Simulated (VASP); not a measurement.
A run of VASP 6.6.1 is set up as follows.

INCAR

```
PREC = Accurate
ENCUT = 600
EDIFF = 1E-7
ISMEAR = 0
SIGMA = 0.2
LREAL = F
LASPH = T
NELM = 80
ALGO = Normal
ISIF = 3
LWAVE = F
LCHARG = F
GGA = PE
IBRION = 2
NSW = 80
EDIFFG = -0.025
```

KPOINTS

```
Automatic mesh
0
Gamma
  6 6 2
```

POSCAR

```
Ti2SeS
1.0
    3.6212484592      0.0753167041      0.0132385932
   -1.7453980505      3.0619391467     -0.0155828304
    0.0431696019     -0.0337508596     11.5656196366
Ti Se S
4 2 2
Direct
    0.6721179444      0.3262637657      0.8971560467
    0.3360482252      0.6767407264      0.0965286975
    0.6657079839      0.3349604107      0.6058186107
    0.3092497150      0.6788932121      0.4026942110
    0.3386641883      0.6559248531      0.7489114712
    0.6570829750      0.3298820727      0.2378813935
    0.0194502596     -0.0021451773      0.0068277119
    0.0016787086     -0.0005198634      0.5041818574
```

Potentials or basis: VASP PAW PBE potentials, release 64 (Ti_sv, Se, S).

Command:

```bash
$ cat potpaw_PBE.64/Ti_sv/POTCAR potpaw_PBE.64/Se/POTCAR potpaw_PBE.64/S/POTCAR > POTCAR
$ mpirun -np 1 vasp_std > vasp.out
```

(1) Predict the relaxed cell.

(2) Predict the space group after relaxing (to 0.1 Å).

(3) Estimate the relaxed volume.

## Answers

(1) a = 3.607 Å, b = 3.607 Å, c = 11.731 Å, α = 90.01°, β = 89.99°, γ = 119.98°.

(2) P6_3/mmc (No. 194).

(3) 16.52 Å³/atom.

Timing: the PBE cell relaxation behind this (8 atoms in its input) took 49 min (wall time) on one MPI rank of AMD EPYC 9R45 (Zen 5). The host was shared with other jobs, which can slow a run.
